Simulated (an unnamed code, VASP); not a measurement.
# One calculation of PtF2, two programs

```
CELL_PARAMETERS angstrom
3.29645 0.00000 0.00000
0.00000 3.29645 0.00000
0.00000 0.00000 4.08894
ATOMIC_POSITIONS crystal
Pt 0.00000 0.00000 0.00000
F 0.00000 0.00000 0.50000
F 0.50000 0.50000 0.00000
```

Change from the starting cell: ordered vacancies on the cation sites of rock salt (P4/mmm, No. 123).

Alike in both runs: functional PBE; k mesh 14 × 14 × 12; occupations gaussian, width 0.1 eV; no spin polarisation.

The unnamed code relaxed the structure, and its values are those at the end. VASP's run is a single point on that final structure, the one shown.

```csv
,VASP,unnamed code
version,VASP 6.6.1,unnamed code
potentials or method,"VASP PAW PBE potentials, release 64 (Pt, F)","scalar-relativistic, plane waves, PAW"
plane-wave cutoff (eV),520,420
valence electrons in the cell,24,32
```

|  | VASP | unnamed code | unnamed code less VASP |
| --- | --- | --- | --- |
| gap on the k mesh at the Fermi level (eV) | none | none | - |
| pressure (GPa) | -0.1 | 0.0 | +0.12 |

A gap of «none» marks a metal or a gap that the smearing closes. With one functional, cell and mesh, what is left measures potentials, basis and numerics. VASP's potentials hold 24 valence electrons a cell and the unnamed code's 32, so a difference there can come from the potentials and not from the codes.

Neither program's run includes spin-orbit coupling.

Cost of the runs:

- unnamed code: 130 s of wall time on 1 thread of an Arm Neoverse N1, started by `dft run input.yaml --threads 1 --pin off --max-ram 2048MiB --backend cpu --events-out ev --progress --plain --runs-dir out`.

Each run was timed once on a host shared with other jobs, which can slow it. The unnamed code's time covers its whole relaxation, of 7 steps. The unnamed code was a development build. These times show the scale of the cost.
